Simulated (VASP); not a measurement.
**GaP: single point with r2SCAN**

GaP:

```
Ga P
1.0
     0.00000    2.72578    2.72578
     2.72578    0.00000    2.72578
     2.72578    2.72578    0.00000
Ga P
1 1
Direct
  0.00000 0.00000 0.00000
  0.25000 0.25000 0.25000
```

```json
{"Program": "VASP 6.6.1", "Task": "single point", "Functional": "r2SCAN", "Potentials or basis": "VASP PAW PBE potentials, release 64 (Ga_d, P)", "Cutoff": "550 eV", "k mesh": "8 × 8 × 8", "Occupations": "gaussian, width 0.01 eV", "Spin": "no spin polarisation"}
```

- Pressure: -0.1 GPa
- Band gap on the k mesh: 1.90 eV (least direct gap 2.34 eV)

Levels at points of the mesh, in eV from the valence-band top:
```csv
k point,band 6,band 7,band 8,band 9,band 10,band 11,band 12,band 13
"(0.00, 0.00, 0.00)",-13.02,0.00,0.00,0.00,2.34,4.19,4.19,4.19
"(0.50, 0.00, 0.00)",-10.86,-6.84,-1.17,-1.17,2.04,5.06,5.06,8.83
"(0.50, 0.50, 0.00)",-9.92,-6.95,-2.80,-2.80,1.91,2.10,11.35,11.35
```

Run time: 53 s on 1 thread of Intel Xeon 8481C, on a shared host, peak memory 0.18 GiB.

Caveat: the PAW data sets were made with another functional, which shifts forces and pressure a little. A k mesh can miss the band edges.
